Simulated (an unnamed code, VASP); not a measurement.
One calculation of Ge, two programs

```xyz
4
Lattice="4.0582 0.0000 0.0000 -2.0291 3.5145 0.0000 0.0000 0.0000 6.6925" Properties=species:S:1:pos:R:3 pbc="T T T"
Ge    2.0291    1.1715    0.4202
Ge    0.0000    2.3430    3.7665
Ge    2.0291    1.1715    2.9260
Ge    0.0000    2.3430    6.2723
```

Alike in both runs: task relaxation of cell and atoms; functional LDA; k mesh 12 × 12 × 6; occupations gaussian, width 0.1 eV; no spin polarisation.

|  | VASP | unnamed code |
| --- | --- | --- |
| version | VASP 6.6.1 | unnamed code |
| potentials or method | VASP PAW LDA potentials, release 64 (Ge_d) | scalar-relativistic, plane waves, PAW |
| plane-wave cutoff (eV) | 600 | 420 |
| valence electrons in the cell | 56 | 56 |

|  | VASP | unnamed code | unnamed code less VASP |
| --- | --- | --- | --- |
| gap on the k mesh at the Fermi level, each at its own relaxed structure (eV) | none | none | - |
| relaxed volume (Å³/atom) | 22.21 | 22.17 | -0.044 |
| relaxed length of the cell vector where the two differ most in proportion (Å) | 6.536 | 6.531 | -0.0052 |

LDA's correlation is that of Perdew and Zunger in VASP and of Perdew and Wang (1992) in the unnamed code. A gap of «none» marks a metal or a gap that the smearing closes.

Run times:

|  | VASP | unnamed code |
| --- | --- | --- |
| wall time | not given | 41 s |
| run on | 1 core | 2 threads |
| processor | Intel Xeon Platinum 8259CL (Skylake/Cascade Lake) | Intel Xeon at 2.7 GHz |
| launch command | `mpirun -np 1 vasp_std > vasp.out` | `dft run input.yaml --threads 2 --pin off --max-ram 5120MiB --backend cpu --events-out ev --progress --plain --runs-dir out` |

Each run was timed once on a shared host, so it is rough. The unnamed code's time covers its whole relaxation, of 5 steps. The unnamed code was a development build.
